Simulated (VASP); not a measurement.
Input of a VASP 6.6.1 run:

INCAR

```
SYSTEM = SiO2
  PREC = Accurate
  ENCUT = 600
  EDIFF = 1E-6
  ISMEAR = 0
  SIGMA = 0.05
  LREAL = .False.
  LASPH = .True.
  NELM = 120
  ALGO = Normal
  ISIF = 2
  LWAVE = .False.
  LCHARG = .False.
  GGA = PS
  NBANDS = 34
  GGA_COMPAT = .False.
```

KPOINTS

```
regular mesh
0
Gamma
  6 6 4
  0 0 0
```

Contents of POSCAR:

```
SiO2
1.0
    5.0797170108      0.0000000000      0.0000000000
   -2.5398585054      4.3991639754      0.0000000000
    0.0000000000      0.0000000000      5.5590141059
Si O
3 6
Direct
    0.4888662874      0.0000000000      0.0000000000
    0.5111337126      0.5111337126      0.3333333333
    0.0000000000      0.4888662874      0.6666666667
    0.4154623971      0.2315743105      0.1471779766
    0.2315743105      0.4154623971      0.5194886900
    0.7684256895      0.1838880865      0.8138446433
    0.5845376029      0.8161119135      0.1861553567
    0.8161119135      0.5845376029      0.4805113100
    0.1838880865      0.7684256895      0.8528220234
```

Potentials or basis: VASP PAW PBE potentials, release 64 (Si, O).

Launch:

```console
$ cat potpaw_PBE.64/Si/POTCAR potpaw_PBE.64/O/POTCAR > POTCAR
$ mpirun -np 1 vasp_std > vasp.out
```

**Question.** Estimate the band gap on the k mesh.

**Answer.** 5.52 eV, indirect (least direct gap 5.78 eV).

**Question.** Predict the pressure.

**Answer.** -1.7 GPa.

**Question.** Estimate the largest force.

**Answer.** 0.071 eV/Å.

Forces on the atoms (eV/Å):
```
Si  -0.026  0.000  0.000
Si   0.013  0.023  0.000
Si   0.013 -0.023  0.000
O    0.058  0.040  0.005
O    0.005  0.070 -0.005
O   -0.064  0.031  0.005
O   -0.064 -0.031 -0.005
O    0.005 -0.070  0.005
O    0.058 -0.040 -0.005
```

Caveat: the cell differs from its parent crystal (mode 1 (-64.3 1/cm) frozen in, largest displacement +0.163 Å); the PAW data sets were made with another functional, which shifts forces and pressure a little. A k mesh can miss the band edges.

Cost: the PBEsol single point behind this (9 atoms in its input) took 2.2 min of wall time on one MPI rank of Intel Xeon 6975P-C. The host was shared with other jobs, which can slow a run.
